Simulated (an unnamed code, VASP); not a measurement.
# Gd6N: VASP beside the unnamed code

```
Gd N
1.0
     6.00746    0.00000    0.00000
    -3.00373    5.20261    0.00000
     0.00000    0.00000    5.51355
Gd N
6 1
Cartesian
  0.9120 1.5795 1.4682
  -2.0918 3.6231 1.4682
  4.1835 0.0000 1.4682
  -0.9120 1.5795 4.0454
  1.8239 0.0000 4.0454
  2.0918 3.6231 4.0454
  0.0000 0.0000 2.7568
```

Change from the starting cell: species swapped into the MoCl6 type (P-31m, No. 162).

Alike in both runs: task relaxation of cell and atoms; functional PBE; k mesh 3 × 3 × 3; occupations gaussian, width 0.2 eV; collinear spin.

|  | VASP | unnamed code |
| --- | --- | --- |
| version | VASP 6.6.1 | unnamed code |
| potentials or method | VASP PAW PBE potentials, release 64 (Gd, N), cutoff 600 eV | scalar-relativistic, plane waves, PAW |
| valence electrons in the cell | 113 | 113 |

|  | VASP | unnamed code | unnamed code less VASP |
| --- | --- | --- | --- |
| gap on the k mesh at the Fermi level, each at its own relaxed structure (eV) | none | none | - |
| net moment per atom (μB) | 6.60 | 6.60 | +0.002 |
| size of the moment on the site where the two differ most (μB) | 0.06 | 0.04 | -0.014 |
| relaxed volume (Å³/atom) | 29.31 | 29.30 | -0.013 |
| relaxed length of the cell vector where the two differ most in proportion (Å) | 5.844 | 5.882 | +0.0383 |

Site moments also hang on the region over which each program counts them. A gap of «none» marks a metal or a gap that the smearing closes.

The k mesh is coarse, so the values compare programs but aren't converged. Neither program's run includes spin-orbit coupling. Noted on VASP's run: the volume moved by over 15 %; too few bands were computed for a metal, which touches its energy and stress.

How long it took:

- unnamed code: 146 s of wall time on 1 thread of an Intel Xeon Platinum 8259CL (Skylake/Cascade Lake), started by `dft run input.yaml --threads 1 --pin off --max-ram 2560MiB --backend cpu --events-out ev --progress --plain --runs-dir out`.

Each time is that of a single run on a shared host, so it is rough. The unnamed code's time covers its whole relaxation, of 5 steps. The unnamed code was a development build. These times show the scale of the cost.
